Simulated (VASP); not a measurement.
A run of VASP 6.6.1 is set up as follows.

File INCAR:

```
ALGO = Normal ; EDIFF = 1E-6
ENCUT = 600 ; GGA = PE
GGA_COMPAT = F ; ISIF = 2
ISMEAR = 0 ; ISPIN = 2
LASPH = T ; LCHARG = F
LORBIT = 11 ; LREAL = F
LWAVE = F ; MAGMOM = 1 1
NBANDS = 15 ; NELM = 200
PREC = Accurate ; SIGMA = 0.1
```

The input KPOINTS:

```
k-points
0
Gamma
  10 10 10
```

File POSCAR:

```
C
1.0
   -1.1815568600      1.1815568600      2.0555181608
    1.1815568600     -1.1815568600      2.0555181608
    1.1815568600      1.1815568600     -2.0555181608
C
2
Direct
    0.8171315345      0.8171315345      0.0000000000
    0.1828684655      0.1828684655      0.0000000000
```

Potentials or basis: VASP PAW PBE potentials, release 64 (C).

Launch:

```console
$ cat potpaw_PBE.64/C/POTCAR > POTCAR
$ mpirun -np 1 vasp_std > vasp.out
```

Q: Predict the pressure.

A: -0.1 GPa.

Q: What does it give for the net moment?

A: 0.00 μB per cell.

Q: What does it give for the largest force?

A: 0.033 eV/Å.

Stress tensor (GPa, compression positive):
```
-0.13  0.00  0.00
 0.00 -0.13  0.00
 0.00  0.00  0.10
```

The PBE single point behind this (2 atoms in its input) took 45 s on one MPI rank of Intel Xeon 8481C. The host was shared with other jobs, which can slow a run.
